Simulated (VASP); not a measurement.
Crystal: GaP.

```
Ga P
1.0
     0.00000    2.72541    2.72541
     2.72541    0.00000    2.72541
     2.72541    2.72541    0.00000
Ga P
1 1
Cartesian
  0.0000 0.0000 0.0000
  1.3627 1.3627 1.3627
```

Base run:

| Quantity | Value |
| --- | --- |
| Program | VASP 6.6.1 |
| Functional | PBE |
| Potentials or basis | VASP PAW PBE potentials, release 64 (Ga_d, P) |
| Cutoff | 500 eV |
| k mesh | 8 × 8 × 8 |
| Occupations | gaussian, width 0.01 eV |
| Spin | no spin polarisation |

Its results: band gap on the k mesh 1.64 eV (least direct gap 1.82 eV); pressure 2.4 GPa.

**Question.** After a change of settings the same cell gave: band gap on the k mesh 2.31 eV (least direct gap 2.84 eV); pressure 0.7 GPa. Which change was it?
A. k mesh from 8 × 8 × 8 to 6 × 6 × 6
B. k mesh from 8 × 8 × 8 to 16 × 16 × 16
C. k mesh from 8 × 8 × 8 to 10 × 10 × 10
D. functional from PBE to HSE06; cutoff from 500 eV to 400 eV; k mesh from 8 × 8 × 8 to 4 × 4 × 4

**Answer.** D.

Caveats: some runs use coarse meshes; the PAW data sets were made with another functional, which shifts forces and pressure a little (at least some runs).

Wall time of the runs with 2 atoms in the input: PBE single point (5 runs), 8.5 to 58 s each; HSE06 single point, 9.6 min. They ran on one MPI rank of Intel Xeon (Emerald Rapids) or Intel Xeon 8481C. The times give a sense of scale, and aren't a controlled comparison. The hosts were shared with other jobs, which can slow a run.
